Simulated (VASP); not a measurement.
Here is a VASP 6.6.1 calculation.

The input POSCAR:

```
Sn3As
1.0
    4.6330575456      0.0000000000      0.0000000000
    0.0000000000      4.6330575456      0.0000000000
    0.0000000000      0.0000000000      4.6330575456
As Sn
1 3
Direct
    0.0000000000      0.0000000000      0.0000000000
    0.0000000000      0.5000000000      0.5000000000
    0.5000000000      0.0000000000      0.5000000000
    0.5000000000      0.5000000000      0.0000000000
```

INCAR.step1

```
PREC = Accurate
ENCUT = 400
EDIFF = 1E-5
ISMEAR = -1
SIGMA = 0.01
LREAL = False
LASPH = True
NELM = 120
ALGO = Normal
ISIF = 2
LWAVE = True
NBANDS = 32
GGA = PE
GGA_COMPAT = False
```

File INCAR.step2:

```
PREC = Accurate
ENCUT = 400
EDIFF = 1E-6
ISMEAR = -1
SIGMA = 0.01
LREAL = False
LASPH = True
NELM = 120
ALGO = Normal
ISIF = 2
LWAVE = False
LCHARG = True
GGA = PE
LHFCALC = True
AEXX = 0.25
PRECFOCK = Normal
LELF = True
LVHAR = True
NBANDS = 32
ISTART = 1
GGA_COMPAT = False
```

File KPOINTS:

```
Automatic mesh
0
Gamma
  4 4 4
```

Potentials or basis: VASP PAW PBE potentials, release 64 (As, Sn_d).

The run is started by

```console
$ cat potpaw_PBE.64/As/POTCAR potpaw_PBE.64/Sn_d/POTCAR > POTCAR
$ cp INCAR.step1 INCAR
$ mpirun -np 1 vasp_std > vasp.out
$ cp INCAR.step2 INCAR
$ mpirun -np 1 vasp_std > vasp.out
```

Question: Estimate the band gap on the k mesh.

Answer: Zero (an odd number of electrons rules out a gap without spin polarisation).

Question: Estimate the pressure.

Answer: -0.2 GPa.

Caveat: the PAW data sets were made with another functional, which shifts forces and pressure a little; spin-orbit coupling is left out, which moves the levels of the heavy elements.

Timing: the PBE0 single point behind this (4 atoms in its input) took 85 min on one MPI rank of Intel Xeon 8259CL. The host was shared with other jobs.
